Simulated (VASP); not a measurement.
Crystal: CuO.

```
Cu O
1.0
     3.17550    0.00000    0.00000
     0.00000    3.17550    0.00000
     0.00000    0.00000    4.64953
Cu O
2 2
Direct
  0.00000 0.00000 0.00000
  0.50000 0.50000 0.00000
  0.50000 0.00000 0.26700
  0.00000 0.50000 0.73300
```

Base run:

```yaml
Program: VASP 6.6.1
Functional: PBE
Potentials_or_basis: VASP PAW PBE potentials, release 64 (Cu_sv_GW, O)
Cutoff: 820 eV
k_mesh: 8 × 8 × 6
Occupations: fermi-dirac, width 0.05 eV
Spin: no spin polarisation
Hubbard_terms: Cu d U = 8.0 eV
```

Its results: band gap on the k mesh zero (bands 25 and 26 overlap by 1.50 eV); pressure 12.6 GPa; largest force 0.960 eV/Å.

The run is repeated on the same cell with these changes: hubbard terms from Cu d U = 8.0 eV to Cu d U = 2.0 eV. What comes out?

Band gap on the k mesh zero (bands 25 and 26 overlap by 1.00 eV); pressure 15.3 GPa; largest force 0.922 eV/Å.

Caveats: U without spin polarisation on a metal has little footing; the stress differs along the axes, from -10 to 24 GPa (at least some runs); the stress differs along the axes, from -9 to 28 GPa (at least some runs).

Of two timed runs behind this (PBE+U single point; inputs of 4 atoms), the shorter took 1.8 min of wall time and the longer 2 min, on one MPI rank of AMD EPYC 9R45 (Zen 5). Launch command: `mpirun -np 1 vasp_std > vasp.out`. The hosts were shared with other jobs.
